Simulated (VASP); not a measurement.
# H20CO12: single point with r2SCAN+D3(BJ)

H20CO12:

```xyz
33
Lattice="7.1531 0.0000 0.0000 0.0000 7.1531 0.0000 0.0000 0.0000 7.1531" Properties=species:S:1:pos:R:3 pbc="T T T"
O     4.5897    5.9526    5.3180
O     4.5770    3.0007    2.5386
O     2.3409    4.7925    2.5696
O     2.6563    4.5193    6.6910
O     1.8214    6.9636    4.0594
O     3.2469    2.2461    4.9488
O     5.6814    6.9676    1.5102
O     0.2561    1.9361    1.5574
O     3.4346    1.3835    7.7048
O     6.1571    0.6791    4.0449
O     6.7570    4.6781    7.0396
O     7.1175    4.0390    4.8131
H     5.0098    6.7813    5.1051
H     4.0891    5.8294    4.5100
H     4.0203    3.8525    2.4461
H     4.1414    2.4713    1.8668
H     2.0333    5.6857    2.8696
H     1.7789    4.1850    3.1182
H     3.2113    5.2696    6.3757
H     2.5285    4.6277    7.6093
H     2.3095    7.8552    4.2523
H     0.9035    7.2488    3.9400
H     3.0412    3.0357    5.4746
H     3.9055    2.5396    4.2792
H     6.4356    7.6502    1.3938
H     5.9315    6.0760    1.3391
H    -0.2233    2.7234    1.2963
H     1.0918    1.9350    1.1849
H     3.4808    1.5931    6.7867
H     4.1438    0.7446    7.9218
H     6.0828    1.6522    3.9333
H     5.8526    0.3285    3.1510
C     6.9974    4.3325    5.9368
```

```json
{"Program": "VASP 6.6.1", "Task": "single point", "Functional": "r2SCAN", "Dispersion": "D3(BJ)", "Potentials or basis": "VASP PAW PBE potentials, release 64 (O, H, C)", "Cutoff": "580 eV", "k mesh": "1 × 1 × 1", "Occupations": "fermi-dirac, width 0.05 eV", "Spin": "no spin polarisation"}
```

| Property | Result |
| --- | --- |
| Pressure | -1.3 GPa |
| Largest force | 3.261 eV/Å |
| Band gap on the k mesh | 5.31 eV |
| Dispersion energy per atom | -0.017 eV |

Forces on the atoms (eV/Å):
```
O   -0.487 -0.764  0.218
O   -0.643  2.254  0.400
O   -0.918 -0.556  0.508
O    0.428 -0.026 -2.221
O    1.155  2.022  0.219
O    0.345 -0.059 -0.200
O    0.052  2.482  0.423
O   -2.813 -0.578  1.373
O   -0.026 -0.387  1.922
O   -0.390  0.440 -0.792
O    0.547 -0.696 -0.856
O    0.358 -0.231  0.281
H    0.921  1.136  0.069
H   -0.551 -0.429 -0.356
H    0.973 -1.364  0.496
H   -0.335 -0.823 -0.791
H    0.514 -0.103  0.157
H    0.741  0.577 -0.688
H   -0.160 -0.388  0.181
H   -0.265  0.239  1.992
H   -0.956 -1.898 -0.289
H   -0.433  0.151  0.177
H   -0.218  0.339  0.221
H   -0.349 -0.174 -0.055
H   -0.726 -1.215 -0.124
H    0.719 -0.939 -0.499
H   -0.092  0.376 -0.078
H    2.967  0.055 -1.352
H    0.276  0.154 -1.543
H   -0.216 -0.031 -0.294
H    0.121 -0.674  0.053
H    0.296  0.222  0.851
C   -0.834  0.890  0.596
```

Stress tensor (GPa, compression positive):
```
-1.07 -0.41 -0.50
-0.41 -2.48  0.07
-0.50  0.07 -0.28
```

Levels at points of the mesh, in eV from the valence-band top:
| k point | band 45 | band 46 | band 47 | band 48 | band 49 | band 50 | band 51 | band 52 |
| --- | --- | --- | --- | --- | --- | --- | --- | --- |
| (0.00, 0.00, 0.00) | -0.26 | -0.20 | -0.15 | 0.00 | 5.31 | 6.86 | 7.03 | 8.25 |

It took 5.5 min on 1 thread of Intel(R) Xeon(R) Processor (Emerald Rapids), on a shared host, peak memory 0.47 GiB.

Caveat: the k points lie up to 0.88 Å⁻¹ apart; the PAW data sets were made with another functional, which shifts forces and pressure a little.
